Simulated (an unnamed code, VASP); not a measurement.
# SiO2 in VASP and in the unnamed code

File INCAR:

```
PREC     = Accurate       # precision mode
ENCUT    = 600            # plane-wave cutoff, eV
EDIFF    = 1E-6           # SCF threshold, eV
ISMEAR   = 0              # smearing method
SIGMA    = 0.05           # smearing width, eV
LREAL    = False          # projectors in reciprocal space
LASPH    = True           # aspherical terms in the spheres
NELM     = 120            # most SCF steps
ALGO     = Normal         # electronic algorithm
ISIF     = 2              # what is computed and relaxed
LWAVE    = False          # write WAVECAR
LCHARG   = False          # write CHGCAR
GGA      = PE             # functional
IVDW     = 12             # dispersion correction
NBANDS   = 34             # bands
GGA_COMPAT= False
```

File KPOINTS:

```
Automatic mesh
0
Gamma
  6 6 4
```

The input POSCAR:

```
SiO2
1.0
    4.4257334947     -0.4917481661      0.0000000000
   -2.6387331515      4.0786717198      0.0000000000
    0.0000000000      0.0000000000      5.4226224950
Si O
3 6
Direct
    0.4662493943      0.0000000000      0.6666666667
    0.0000000000      0.4662493943      0.3333333333
    0.5337506057      0.5337506057      0.0000000000
    0.2737061067      0.4101938265      0.2200185250
    0.5898061735      0.8635122802      0.8866851916
    0.1364877198      0.7262938933      0.5533518583
    0.4101938265      0.2737061067      0.7799814750
    0.8635122802      0.5898061735      0.1133148084
    0.7262938933      0.1364877198      0.4466481417
```

Input for the unnamed code:

```yaml
crystal:
  lattice:
    - [4.4257334947, -0.4917481661, 0.0]
    - [-2.6387331515, 4.0786717198, 0.0]
    - [0.0, 0.0, 5.422622495]
  atoms:
    - { symbol: Si, position: [0.4662493943, 0.0, 0.6666666667] }
    - { symbol: Si, position: [0.0, 0.4662493943, 0.3333333333] }
    - { symbol: Si, position: [0.5337506057, 0.5337506057, 0.0] }
    - { symbol: O, position: [0.2737061067, 0.4101938265, 0.220018525] }
    - { symbol: O, position: [0.5898061735, 0.8635122802, 0.8866851916] }
    - { symbol: O, position: [0.1364877198, 0.7262938933, 0.5533518583] }
    - { symbol: O, position: [0.4101938265, 0.2737061067, 0.779981475] }
    - { symbol: O, position: [0.8635122802, 0.5898061735, 0.1133148084] }
    - { symbol: O, position: [0.7262938933, 0.1364877198, 0.4466481417] }
basis:
  ecutwfc: 520.0
kpoints:
  mp_grid: { grid: [6, 6, 4] }
hamiltonian:
  xc: pbe
  pseudopotentials: { kind: paw, paw: { folder: soft_1 } }
  dispersion: d3bj
scf:
  occupations: { method: gaussian, width: 0.05 }
output:
  forces: true
  stress: true
  eigenvalues: true
```

Change from the starting cell: engineering shear strain xy -0.2000, equal normal strain along x and y -0.1000.

Alike in both runs: task single point; functional PBE; dispersion D3(BJ); k mesh 6 × 6 × 4; occupations gaussian, width 0.05 eV; no spin polarisation.

|  | VASP | unnamed code |
| --- | --- | --- |
| version | VASP 6.6.1 | unnamed code |
| potentials or method | VASP PAW PBE potentials, release 64 (Si, O) | scalar-relativistic, plane waves, PAW |
| plane-wave cutoff (eV) | 600 | 520 |
| valence electrons in the cell | 48 | 48 |

```tsv
	VASP	unnamed code	unnamed code less VASP
gap on the k mesh at the Fermi level (eV)	6.60	6.59	-0.005
least direct gap on the mesh (eV)	6.99	6.98	-0.012
pressure (GPa)	67.9	68.5	+0.60
traceless stress, the component that is largest in VASP (GPa)	39.50	39.73	+0.225
rms of the force components (eV/Å)	5.871	5.949	+0.0773
```

Atom by atom the forces differ by 0.089 eV/Å (rms over components). Both programs put the cell under a high pressure, so it lies far from rest at this level.

Noted on VASP's run: the cell as given lies far from equilibrium.

Run times:

|  | VASP | unnamed code |
| --- | --- | --- |
| wall time | not given | 35 s |
| run on | 1 core | 2 threads |
| processor | virtual AMD Turin | Arm Neoverse N1 |
| launch command | `mpirun -np 1 vasp_std > vasp.out` | `dft run input.yaml --threads 2 --pin off --max-ram 4096MiB --backend cpu --events-out ev --progress --plain --runs-dir out` |

Each run was timed once on a shared host, so it is rough. A run may also have computed things that aren't shown. The unnamed code was a development build.
